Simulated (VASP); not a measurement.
# SrO (Fm-3m) in VASP: further runs, part 2 of 2

VASP 6.6.1. Earlier steps stand in the parts before.

**3. Relaxation of cell and atoms, PBE**

This run uses another cell than the first one, of 17.19 Å³/atom.

The input, INCAR:

```
ALGO     = Normal         # electronic algorithm
EDIFF    = 1E-7           # SCF threshold, eV
EDIFFG   = -0.002         # ionic threshold
ENCUT    = 600            # plane-wave cutoff, eV
GGA      = PE             # functional
GGA_COMPAT= False        
IBRION   = 2              # ionic algorithm
ISIF     = 3              # what is computed and relaxed
ISMEAR   = 0              # smearing method
LASPH    = True           # aspherical terms in the spheres
LCHARG   = False          # write CHGCAR
LREAL    = False          # projectors in reciprocal space
LWAVE    = False          # write WAVECAR
NELM     = 120            # most SCF steps
NELMIN   = 4            
NSW      = 100            # ionic steps
PREC     = Accurate       # precision mode
SIGMA    = 0.02           # smearing width, eV
```

The input, KPOINTS:

```
k-points
0
Gamma
  6 6 6
```

The input, POSCAR:

```
SrO
1.0
    0.0000000000      2.5806600000      2.5806600000
    2.5806600000      0.0000000000      2.5806600000
    2.5806600000      2.5806600000      0.0000000000
Sr O
1 1
Direct
    0.0000000000      0.0000000000      0.0000000000
    0.5000000000      0.5000000000      0.5000000000
```

Potentials or basis: VASP PAW PBE potentials, release 64 (Sr_sv, O).

On the command line:

```console
> cat potpaw_PBE.64/Sr_sv/POTCAR potpaw_PBE.64/O/POTCAR > POTCAR
> mpirun -np 1 vasp_std > vasp.out
```

OUTCAR:

```text
EDIFF = 1E-7
   EDIFFG = -0.002
   ENCUT = 600
   GGA = PE
   IBRION = 2
   ISIF = 3
   ISMEAR = 0
   LASPH = True
   LREAL = False
   NELM = 120
   NELMIN = 4
   NSW = 100
   PREC = Accurate

 ion  position               nearest neighbor table
   1  0.000  0.000  0.000-   2 2.58   2 2.58   2 2.58   2 2.58   2 2.58   2 2.58
   2  0.500  0.500  0.500-   1 2.58   1 2.58   1 2.58   1 2.58   1 2.58   1 2.58

  LATTYP: Found a face centered cubic cell.
 ALAT       =     5.1613200000

  Lattice vectors:

 A1 = (   0.0000000000,   2.5806600000,   2.5806600000)
 A2 = (   2.5806600000,   0.0000000000,   2.5806600000)
 A3 = (   2.5806600000,   2.5806600000,   0.0000000000)

Analysis of symmetry for initial positions (statically):
=====================================================================
 Subroutine PRICEL returns:
 Original cell was already a primitive cell.

 Routine SETGRP: Setting up the symmetry group for a
 face centered cubic supercell.

 Subroutine GETGRP returns: Found 48 space group operations
 (whereof 48 operations were pure point group operations)
 out of a pool of 48 trial point group operations.

The static configuration has the point symmetry O_h .

Analysis of symmetry for dynamics (positions and initial velocities):
=====================================================================
 Subroutine PRICEL returns:
 Original cell was already a primitive cell.

 Routine SETGRP: Setting up the symmetry group for a
 face centered cubic supercell.

 Subroutine GETGRP returns: Found 48 space group operations
 (whereof 48 operations were pure point group operations)
 out of a pool of 48 trial point group operations.

The dynamic configuration has the point symmetry O_h .

 Subroutine INISYM returns: Found 48 space group operations
 (whereof 48 operations are pure point group operations),
 and found     1 'primitive' translations

----------------------------------------------------------------------------------------

                                     Primitive cell

  volume of cell :      34.3734

  direct lattice vectors                    reciprocal lattice vectors
     0.000000000  2.580660000  2.580660000    -0.193748886  0.193748886  0.193748886
     2.580660000  0.000000000  2.580660000     0.193748886 -0.193748886  0.193748886
     2.580660000  2.580660000  0.000000000     0.193748886  0.193748886 -0.193748886

  length of vectors
     3.649604372  3.649604372  3.649604372     0.335582914  0.335582914  0.335582914

  position of ions in fractional coordinates (direct lattice)
     0.000000000  0.000000000  0.000000000
     0.500000000  0.500000000  0.500000000

  ion indices of the primitive-cell ions
   primitive index   ion index
                 1           1
                 2           2

----------------------------------------------------------------------------------------

 KPOINTS: k-points

Automatic generation of k-mesh.
 Grid dimensions read from file:
 generate k-points for:    6    6    6

 Generating k-lattice:

  Cartesian coordinates                     Fractional coordinates (reciprocal lattice)
    -0.032291481  0.032291481  0.032291481     0.166666667  0.000000000  0.000000000
     0.032291481 -0.032291481  0.032291481     0.000000000  0.166666667  0.000000000
     0.032291481  0.032291481 -0.032291481     0.000000000  0.000000000  0.166666667

  Length of vectors
     0.055930486  0.055930486  0.055930486

  Shift w.r.t. Gamma in fractional coordinates (k-lattice)
     0.000000000  0.000000000  0.000000000

 Subroutine IBZKPT returns following result:
 ===========================================

 Found     16 irreducible k-points:

 Following reciprocal coordinates:
            Coordinates               Weight
  0.000000  0.000000  0.000000      1.000000
  0.166667  0.000000  0.000000      8.000000
  0.333333  0.000000  0.000000      8.000000
  0.500000  0.000000  0.000000      4.000000
  0.166667  0.166667  0.000000      6.000000
  0.333333  0.166667  0.000000     24.000000
[... 8 lines left out ...]
 -0.333333  0.333333  0.166667     24.000000
 -0.333333  0.500000  0.166667     12.000000
   k-points           NKPTS =     16   k-points in BZ     NKDIM =     16   number of bands    NBANDS=     12
   number of dos      NEDOS =    301   number of ions     NIONS =      2
   total plane-waves  NPLWV =  27000
   dimension x,y,z NGX =    30 NGY =   30 NGZ =   30
   dimension x,y,z NGXF=    60 NGYF=   60 NGZF=   60
   ions per type =               1   1
   NGX,Y,Z   is equivalent  to a cutoff of  13.67, 13.67, 13.67 a.u.
   NGXF,Y,Z  is equivalent  to a cutoff of  27.33, 27.33, 27.33 a.u.
 SYSTEM =  unknown system
   PREC   = accura    normal or accurate (medium, high low for compatibility)
   ISTART =      0    job   : 0-new  1-cont  2-samecut
   ICHARG =      2    charge: 1-file 2-atom 10-const
   ISPIN  =      1    spin polarized calculation?
   LNONCOLLINEAR =      F non collinear calculations
   LSORBIT =      F    spin-orbit coupling
   LASPH  =      T    aspherical Exc in radial PAW
   ENCUT  =  600.0 eV  44.10 Ry    6.64 a.u.   7.29  7.29  7.29*2*pi/ulx,y,z
   NELM   =    120;   NELMIN=  4; NELMDL= -5     # of ELM steps
   EDIFF  = 0.1E-06   stopping-criterion for ELM
   LREAL  =      F    real-space projection
   EDIFFG = -.2E-02   stopping-criterion for IOM
   NSW    =    100    number of steps for IOM
   IBRION =      2    ionic relax: 0-MD 1-quasi-New 2-CG
   NFREE  =      1    steps in history (QN), initial steepest desc. (CG)
   ISIF   =      3    stress and relaxation
   ISYM   =      2    0-nonsym 1-usesym 2-fastsym
   POTIM  = 0.5000    time-step for ionic-motion
   TEBEG  =    0.0;   TEEND  =   0.0 temperature during run
   PSTRESS=    0.0 pullay stress
   NELECT =      16.0000    total number of electrons
   NUPDOWN=      -1.0000    fix difference up-down
   EMIN   =  10.00;   EMAX   =-10.00  energy-range for DOS
   EFERMI =   0.00;   METHOD = LEGACY
   ISMEAR =     0;   SIGMA  =   0.02  broadening in eV -4-tet -1-fermi 0-gaus
   EFERMI_NEDOS =   21; number of points for ismear=-14 and -15
   IALGO  =     38    algorithm
   IMIX   =      4    mixing-type and parameters
     AMIX     =   0.40;   BMIX     =  1.00
     AMIX_MAG =   1.60;   BMIX_MAG =  1.00
  volume/ion in A,a.u.               =      17.19       115.98
  Fermi-wavevector in a.u.,A,eV,Ry     =   1.268744  2.397579 21.901456  1.609712
  Thomas-Fermi vector in A             =   2.401823
   LORBIT       =      0    0 simple, 1 ext, 2 COOP (PROOUT), +10 PAW based schemes
   GGA     = PE    functional components
   LHFCALC =     F    Hartree Fock is set to
   AEXX    =    0.0000 exact exchange contribution
   IVDW    =     0    specifies the selected vdW correction
   LEPSILON=     F    determine dielectric tensor
   LRPA    =     F    only Hartree local field effects (RPA)
 conjugate gradient relaxation of ions
 non-spin polarized calculation
 Gauss-broadening in eV      SIGMA  =   0.02
  energy-cutoff  :      600.00
  volume of cell :       34.37
 maximum number of plane-waves:      1167
 NGX is ok and might be reduce to    30

--------------------------------------- Ionic step        1  -------------------------------------------

 number of electron      15.9999998 magnetization

 Free energy of the ion-electron system (eV)
  ---------------------------------------------------
  ext. energy  EPLUGINS =         0.00000000
  ---------------------------------------------------
  free energy    TOTEN  =       -12.04994254 eV

  energy without entropy =      -12.04994254  energy(sigma->0) =      -12.04994254

------------------------ aborting loop because EDIFF is reached ----------------------------------------

  FORCE on cell =-STRESS in cart. coord.  units (eV):
  Direction    XX          YY          ZZ          XY          YZ          ZX
  --------------------------------------------------------------------------------------
  -------------------------------------------------------------------------------------
  Total        0.4699742      0.4699742      0.4699742     -0.0000000      0.0000000     -0.0000000
  in kB       21.9059570     21.9059570     21.9059570     -0.0000000      0.0000000     -0.0000000
  external PRESSURE =      21.9059570 kB  Pullay stress =       0.0000000 kB
[... 57 lines left out ...]
  energy  without entropy=      -12.0548659922  energy(sigma->0) =      -12.05486599

--------------------------------------- Ionic step        3  -------------------------------------------

 number of electron      16.0000001 magnetization

 Free energy of the ion-electron system (eV)
  ---------------------------------------------------
  ext. energy  EPLUGINS =         0.00000000
  ---------------------------------------------------
  free energy    TOTEN  =       -12.05564761 eV

  energy without entropy =      -12.05564761  energy(sigma->0) =      -12.05564761

 E-fermi :   1.7060     XC(G=0):  -9.8581

 val. band max:        1.4973618058   @ k =   0.0000   0.0000   0.0000
 cond. band min:       4.7803524053   @ k =   0.5000   0.5000   0.0000
 fundamental gap:      3.2829905994
 Fermi energy:         1.7060148891

 k-point     1 :       0.0000    0.0000    0.0000
  band No.  band energies     occupation
      1     -31.0198      2.00000
      2     -13.5478      2.00000
      3     -12.6926      2.00000
      4     -12.6926      2.00000
      5     -12.6926      2.00000
      6       1.4974      2.00000
      7       1.4974      2.00000
      8       1.4974      2.00000
      9       5.2299      0.00000
     10       7.6277      0.00000
     11       7.6277      0.00000
     12       7.6277      0.00000
[... 252 lines left out ...]
  FREE ENERGIE OF THE ION-ELECTRON SYSTEM (eV)
  ---------------------------------------------------
  free  energy   TOTEN  =       -12.0556476141 eV

  energy  without entropy=      -12.0556476141  energy(sigma->0) =      -12.05564761

 reached required accuracy - stopping structural energy minimisation
```

Run time: 53 s. Hardware: 1 thread of Intel Xeon (Emerald Rapids), shared host; peak memory 0.17 GiB.

What came out:

| Item | Value |
| --- | --- |
| Free energy | -12.0556 eV |
| Relaxed volume | 17.61 Å³/atom |
| Relaxed cell | a = 3.680 Å, b = 3.680 Å, c = 3.680 Å, α = 60.00°, β = 60.00°, γ = 60.00° |
| Space group after relaxing (to 0.1 Å) | Fm-3m (No. 225) |
| Energy gained by relaxing | 2.9 meV/atom |
| Ionic steps | 3 |
| Pressure after relaxing | 0.0 GPa |
| Band gap on the k mesh | 3.28 eV (least direct gap 3.39 eV) |

Step by step:
```csv
step,energy change (eV),largest force (eV/Å),pressure (GPa),volume (Å³)
1,0.0000,0.0000,2.19,34.37
2,-0.0049,0.0000,-0.76,35.56
3,-0.0057,0.0000,0.00,35.23
```

Final structure:
```
Sr O
1.0
     0.00000    2.60187    2.60187
     2.60187    0.00000    2.60187
     2.60187    2.60187    0.00000
Sr O
1 1
Cartesian
  0.0000 0.0000 0.0000
  2.6019 2.6019 2.6019
```

A k mesh can miss the band edges. PBE usually gives volumes a little too large and moduli too small.
